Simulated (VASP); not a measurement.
# AlAu3 (Im-3m) in VASP: further runs

AlAu3 is run at these levels: PBE; tasks: relaxation of cell and atoms, single point.

All numbers are computed with VASP 6.6.1; they aren't measurements. Logs are shortened: lines on timing, memory, paths and dates and some standing lists are left out, and cuts for length are marked.

**1. The cell of the first run**

The structure is cubic, space group Im-3m (No. 229). Conventional cell: a = 5.286 Å, b = 5.286 Å, c = 5.286 Å, α = 90.00°, β = 90.00°, γ = 90.00°. Within 3.5 Å of Al (site symmetry m-3m) lie 6 Au at 2.64 Å. Within 3.5 Å of Au (site symmetry 4/mmm) lie 2 Al at 2.64 Å and 4 Au at 2.64 Å.

**2. Relaxation of cell and atoms, PBE**

File INCAR:

```
  PREC = Accurate
  ENCUT = 600
  EDIFF = 1E-7
  ISMEAR = 0
  SIGMA = 0.1
  LREAL = False
  LASPH = True
  NELM = 80
  ALGO = Normal
  ISIF = 3
  LWAVE = False
  LCHARG = False
  GGA = PE
  IBRION = 2
  NSW = 90
  EDIFFG = -0.04
```

File KPOINTS:

```
Automatic mesh
0
Gamma
  6 6 6
```

File POSCAR:

```
AlAu3
1.0
   -2.6427796000      2.6427796000      2.6427796000
    2.6427796000     -2.6427796000      2.6427796000
    2.6427796000      2.6427796000     -2.6427796000
Al Au
1 3
Direct
    0.0000000000      0.0000000000      0.0000000000
    0.5000000000      0.5000000000      0.0000000000
    0.5000000000      0.0000000000      0.5000000000
    0.0000000000      0.5000000000      0.5000000000
```

Potentials or basis: VASP PAW PBE potentials, release 64 (Al, Au).

Launch:

```
$ cat potpaw_PBE.64/Al/POTCAR potpaw_PBE.64/Au/POTCAR > POTCAR
$ mpirun -np 1 vasp_std > vasp.out
```

OUTCAR:

```text
PREC = Accurate
   ENCUT = 600
   EDIFF = 1E-7
   ISMEAR = 0
   LREAL = False
   LASPH = True
   NELM = 80
   ISIF = 3
   GGA = PE
   IBRION = 2
   NSW = 90
   EDIFFG = -0.04

 ion  position               nearest neighbor table
   1  0.000  0.000  0.000-   2 2.64   3 2.64   4 2.64   4 2.64   3 2.64   2 2.64
   2  0.500  0.500  0.000-   1 2.64   3 2.64   4 2.64   3 2.64   4 2.64   1 2.64
   3  0.500  0.000  0.500-   1 2.64   2 2.64   4 2.64   2 2.64   1 2.64   4 2.64
   4  0.000  0.500  0.500-   1 2.64   2 2.64   3 2.64   1 2.64   2 2.64   3 2.64

  LATTYP: Found a body centered cubic cell.
 ALAT       =     5.2855592000

  Lattice vectors:

 A1 = (  -2.6427796000,   2.6427796000,   2.6427796000)
 A2 = (   2.6427796000,  -2.6427796000,   2.6427796000)
 A3 = (   2.6427796000,   2.6427796000,  -2.6427796000)

Analysis of symmetry for initial positions (statically):
=====================================================================
 Subroutine PRICEL returns:
 Original cell was already a primitive cell.

 Routine SETGRP: Setting up the symmetry group for a
 body centered cubic supercell.

 Subroutine GETGRP returns: Found 48 space group operations
 (whereof 48 operations were pure point group operations)
 out of a pool of 48 trial point group operations.

The static configuration has the point symmetry O_h .

Analysis of symmetry for dynamics (positions and initial velocities):
=====================================================================
 Subroutine PRICEL returns:
 Original cell was already a primitive cell.

 Routine SETGRP: Setting up the symmetry group for a
 body centered cubic supercell.

 Subroutine GETGRP returns: Found 48 space group operations
 (whereof 48 operations were pure point group operations)
 out of a pool of 48 trial point group operations.

The dynamic configuration has the point symmetry O_h .

 Subroutine INISYM returns: Found 48 space group operations
 (whereof 48 operations are pure point group operations),
 and found     1 'primitive' translations

----------------------------------------------------------------------------------------

                                     Primitive cell

  volume of cell :      73.8317

  direct lattice vectors                    reciprocal lattice vectors
    -2.642779600  2.642779600  2.642779600     0.000000000  0.189194740  0.189194740
     2.642779600 -2.642779600  2.642779600     0.189194740  0.000000000  0.189194740
     2.642779600  2.642779600 -2.642779600     0.189194740  0.189194740  0.000000000

  length of vectors
     4.577428540  4.577428540  4.577428540     0.267561768  0.267561768  0.267561768

  position of ions in fractional coordinates (direct lattice)
     0.000000000  0.000000000  0.000000000
     0.500000000  0.500000000  0.000000000
     0.500000000  0.000000000  0.500000000
     0.000000000  0.500000000  0.500000000

  ion indices of the primitive-cell ions
   primitive index   ion index
                 1           1
                 2           2
                 3           3
                 4           4

----------------------------------------------------------------------------------------

 KPOINTS: Automatic mesh

Automatic generation of k-mesh.
 Grid dimensions read from file:
 generate k-points for:    6    6    6

 Generating k-lattice:

  Cartesian coordinates                     Fractional coordinates (reciprocal lattice)
     0.000000000  0.031532457  0.031532457     0.166666667  0.000000000  0.000000000
     0.031532457  0.000000000  0.031532457     0.000000000  0.166666667  0.000000000
     0.031532457  0.031532457  0.000000000     0.000000000  0.000000000  0.166666667

  Length of vectors
     0.044593628  0.044593628  0.044593628

  Shift w.r.t. Gamma in fractional coordinates (k-lattice)
     0.000000000  0.000000000  0.000000000

 Subroutine IBZKPT returns following result:
 ===========================================

 Found     16 irreducible k-points:

 Following reciprocal coordinates:
            Coordinates               Weight
  0.000000  0.000000  0.000000      1.000000
  0.166667  0.000000  0.000000     12.000000
  0.333333  0.000000  0.000000     12.000000
  0.500000  0.000000  0.000000      6.000000
  0.166667  0.166667  0.000000     24.000000
  0.333333  0.166667 -0.000000     48.000000
[... 8 lines left out ...]
  0.500000  0.500000  0.333333     12.000000
  0.500000  0.500000  0.500000      1.000000
   k-points           NKPTS =     16   k-points in BZ     NKDIM =     16   number of bands    NBANDS=     22
   number of dos      NEDOS =    301   number of ions     NIONS =      4
   total plane-waves  NPLWV =  64000
   dimension x,y,z NGX =    40 NGY =   40 NGZ =   40
   dimension x,y,z NGXF=    80 NGYF=   80 NGZF=   80
   ions per type =               1   3
   NGX,Y,Z   is equivalent  to a cutoff of  14.53, 14.53, 14.53 a.u.
   NGXF,Y,Z  is equivalent  to a cutoff of  29.05, 29.05, 29.05 a.u.
 SYSTEM =  unknown system
   PREC   = accura    normal or accurate (medium, high low for compatibility)
   ISTART =      0    job   : 0-new  1-cont  2-samecut
   ICHARG =      2    charge: 1-file 2-atom 10-const
   ISPIN  =      1    spin polarized calculation?
   LNONCOLLINEAR =      F non collinear calculations
   LSORBIT =      F    spin-orbit coupling
   LASPH  =      T    aspherical Exc in radial PAW
   ENCUT  =  600.0 eV  44.10 Ry    6.64 a.u.   9.14  9.14  9.14*2*pi/ulx,y,z
   NELM   =     80;   NELMIN=  2; NELMDL= -5     # of ELM steps
   EDIFF  = 0.1E-06   stopping-criterion for ELM
   LREAL  =      F    real-space projection
   EDIFFG = -.4E-01   stopping-criterion for IOM
   NSW    =     90    number of steps for IOM
   IBRION =      2    ionic relax: 0-MD 1-quasi-New 2-CG
   NFREE  =      1    steps in history (QN), initial steepest desc. (CG)
   ISIF   =      3    stress and relaxation
   ISYM   =      2    0-nonsym 1-usesym 2-fastsym
   POTIM  = 0.5000    time-step for ionic-motion
   TEBEG  =    0.0;   TEEND  =   0.0 temperature during run
   PSTRESS=    0.0 pullay stress
   NELECT =      36.0000    total number of electrons
   NUPDOWN=      -1.0000    fix difference up-down
   EMIN   =  10.00;   EMAX   =-10.00  energy-range for DOS
   EFERMI =   0.00;   METHOD = LEGACY
   ISMEAR =     0;   SIGMA  =   0.10  broadening in eV -4-tet -1-fermi 0-gaus
   EFERMI_NEDOS =   21; number of points for ismear=-14 and -15
   IALGO  =     38    algorithm
   IMIX   =      4    mixing-type and parameters
     AMIX     =   0.40;   BMIX     =  1.00
     AMIX_MAG =   1.60;   BMIX_MAG =  1.00
  volume/ion in A,a.u.               =      18.46       124.56
  Fermi-wavevector in a.u.,A,eV,Ry     =   1.288531  2.434970 22.589902  1.660311
  Thomas-Fermi vector in A             =   2.420479
   LORBIT       =      0    0 simple, 1 ext, 2 COOP (PROOUT), +10 PAW based schemes
   GGA     = PE    functional components
   LHFCALC =     F    Hartree Fock is set to
   AEXX    =    0.0000 exact exchange contribution
   IVDW    =     0    specifies the selected vdW correction
   LEPSILON=     F    determine dielectric tensor
   LRPA    =     F    only Hartree local field effects (RPA)
 conjugate gradient relaxation of ions
 non-spin polarized calculation
 Gauss-broadening in eV      SIGMA  =   0.10
  energy-cutoff  :      600.00
  volume of cell :       73.83
 maximum number of plane-waves:      2491
 NGX is ok and might be reduce to    40
   NGX = 19   NGY = 19   NGZ = 19

--------------------------------------- Ionic step        1  -------------------------------------------

 number of electron      35.9999996 magnetization

 Free energy of the ion-electron system (eV)
  ---------------------------------------------------
  ext. energy  EPLUGINS =         0.00000000
  ---------------------------------------------------
  free energy    TOTEN  =       -13.42572256 eV

  energy without entropy =      -13.41670644  energy(sigma->0) =      -13.42121450

------------------------ aborting loop because EDIFF is reached ----------------------------------------

  FORCE on cell =-STRESS in cart. coord.  units (eV):
  Direction    XX          YY          ZZ          XY          YZ          ZX
  --------------------------------------------------------------------------------------
  -------------------------------------------------------------------------------------
  Total        3.4145896      3.4145896      3.4145896      0.0000000      0.0000000      0.0000000
  in kB       74.0979624     74.0979624     74.0979624      0.0000000      0.0000000      0.0000000
  external PRESSURE =      74.0979624 kB  Pullay stress =       0.0000000 kB

 VOLUME and BASIS-vectors are now :
 -----------------------------------------------------------------------------
  energy-cutoff  :      600.00
  volume of cell :       73.83
      direct lattice vectors                 reciprocal lattice vectors
    -2.642779600  2.642779600  2.642779600     0.000000000  0.189194740  0.189194740
     2.642779600 -2.642779600  2.642779600     0.189194740  0.000000000  0.189194740
     2.642779600  2.642779600 -2.642779600     0.189194740  0.189194740  0.000000000
[... 39 lines left out ...]
 POSITION                                       TOTAL-FORCE (eV/Angst)
 -----------------------------------------------------------------------------------
     -2.75162      2.75162      2.75162         0.000000     -0.000000     -0.000000
      0.00000      0.00000      2.75162        -0.000000      0.000000      0.000000
      2.75162      0.00000      2.75162         0.000000      0.000000     -0.000000
      2.75162      0.00000      0.00000        -0.000000     -0.000000      0.000000
 -----------------------------------------------------------------------------------
    total drift:                               -0.000000     -0.000000      0.000000

  FREE ENERGIE OF THE ION-ELECTRON SYSTEM (eV)
  ---------------------------------------------------
  free  energy   TOTEN  =       -13.4585752447 eV

  energy  without entropy=      -13.4440256969  energy(sigma->0) =      -13.45130047

--------------------------------------- Ionic step        3  -------------------------------------------

 number of electron      36.0000004 magnetization

 Free energy of the ion-electron system (eV)
  ---------------------------------------------------
  ext. energy  EPLUGINS =         0.00000000
  ---------------------------------------------------
  free energy    TOTEN  =       -13.52994190 eV

  energy without entropy =      -13.51913414  energy(sigma->0) =      -13.52453802

 E-fermi :   7.4143     XC(G=0): -11.1897

 val. band max:        7.3172248266   @ k =   0.5000   0.5000   0.1667
 cond. band min:       7.4295863515   @ k =  -0.3333   0.3333   0.1667
 fundamental gap:      0.1123615248
 Fermi energy:         7.4143047634

 k-point     1 :       0.0000    0.0000    0.0000
  band No.  band energies     occupation
      1      -1.8970      2.00000
      2       0.7967      2.00000
      3       0.7967      2.00000
      4       1.1104      2.00000
      5       1.1104      2.00000
      6       1.1104      2.00000
[... 14 lines left out ...]
     21      10.3930      0.00000
     22      10.3930      0.00000
[... 395 lines left out ...]
 POSITION                                       TOTAL-FORCE (eV/Angst)
 -----------------------------------------------------------------------------------
      0.00000      0.00000     -0.00000         0.000000     -0.000000      0.000000
      0.00000      0.00000      2.69975        -0.000000     -0.000000      0.000000
      0.00000      2.69975      0.00000         0.000000      0.000000     -0.000000
      2.69975      0.00000      0.00000         0.000000     -0.000000     -0.000000
 -----------------------------------------------------------------------------------
    total drift:                               -0.000000     -0.000000      0.000000

  FREE ENERGIE OF THE ION-ELECTRON SYSTEM (eV)
  ---------------------------------------------------
  free  energy   TOTEN  =       -13.5299419034 eV

  energy  without entropy=      -13.5191341377  energy(sigma->0) =      -13.52453802

 reached required accuracy - stopping structural energy minimisation
```

Wall time 57 s (1 thread of AMD EPYC 9R45 (Zen 5), shared host); peak memory 0.21 GiB.

Results:

```
Free energy                            : -13.5299 eV
Relaxed volume                         : 19.68 Å³/atom
Relaxed cell                           : a = 4.676 Å, b = 4.676 Å, c = 4.676 Å, α = 109.47°, β = 109.47°, γ = 109.47°
Space group after relaxing (to 0.05 Å) : Im-3m (No. 229)
Energy gained by relaxing              : 26.1 meV/atom
Ionic steps                            : 3
Pressure after relaxing                : 0.0 GPa
Band gap on the k mesh                 : zero (band 18 reaches 8.29 eV, above the bottom of band 19 at 5.38 eV)
```

Step by step:
| step | energy change (eV) | largest force (eV/Å) | pressure (GPa) | volume (Å³) |
| --- | --- | --- | --- | --- |
| 1 | 0.0000 | 0.0000 | 7.41 | 73.83 |
| 2 | -0.0329 | 0.0000 | -4.53 | 83.33 |
| 3 | -0.1042 | 0.0000 | -0.05 | 78.71 |

Final structure:
```yaml
crystal:
  lattice:
    - [-2.69975, 2.69975, 2.69975]
    - [2.69975, -2.69975, 2.69975]
    - [2.69975, 2.69975, -2.69975]
  atoms:
    - { symbol: Al, position: [0.00000, 0.00000, 0.00000] }
    - { symbol: Au, position: [0.50000, 0.50000, 0.00000] }
    - { symbol: Au, position: [0.50000, 0.00000, 0.50000] }
    - { symbol: Au, position: [0.00000, 0.50000, 0.50000] }
```

Caveat: spin-orbit coupling is left out, which moves the levels of the heavy elements.

**3. Single point, PBE**

This run uses another cell than the first one, of 19.72 Å³/atom, 1.068 times its volume.

File INCAR:

```
SYSTEM = AlAu3
ALGO = Fast
EDIFF = 1E-6
ENCUT = 520
GGA = PE
ISIF = 2
ISMEAR = 0
LASPH = .TRUE.
LCHARG = .TRUE.
LELF = .TRUE.
LREAL = .FALSE.
LVHAR = .TRUE.
LWAVE = .FALSE.
NBANDS = 26
NELM = 100
PREC = Accurate
SIGMA = 0.1
```

File KPOINTS:

```
k-points
0
G
  12 12 12
  0 0 0
```

File POSCAR:

```
AlAu3
1.0
   -2.7015357309      2.7015357309      2.7015357309
    2.7015357309     -2.7015357309      2.7015357309
    2.7015357309      2.7015357309     -2.7015357309
Al Au
1 3
Direct
    0.0000000000      0.0000000000      0.0000000000
    0.5000000000      0.5000000000      0.0000000000
    0.5000000000      0.0000000000      0.5000000000
    0.0000000000      0.5000000000      0.5000000000
```

Potentials or basis: VASP PAW PBE potentials, release 64 (Al, Au).

Launch:

```
$ cat potpaw_PBE.64/Al/POTCAR potpaw_PBE.64/Au/POTCAR > POTCAR
$ mpirun -np 1 vasp_std > vasp.out
```

It took 96 s on 1 thread of AMD EPYC 9R45 (Zen 5), shared host; peak memory 0.25 GiB.

The run converged. Its results:

* Free energy: -13.6240 eV
* Pressure: -0.2 GPa
* Band gap on the k mesh: zero (band 18 reaches 8.24 eV, above the bottom of band 19 at 4.27 eV)

Levels at points of the mesh, in eV from the Fermi level:
```tsv
k point	band 15	band 16	band 17	band 18	band 19	band 20	band 21	band 22
(0.00, 0.00, 0.00)	-2.72	-1.03	0.85	0.85	0.85	3.12	3.12	3.12
(0.50, 0.00, 0.00)	-3.36	-3.07	-2.94	-0.36	1.31	1.88	2.29	5.83
(0.50, 0.50, 0.50)	-2.72	-2.28	-2.28	-2.28	0.42	0.42	0.63	6.21
```

Caveat: spin-orbit coupling is left out, which moves the levels of the heavy elements.
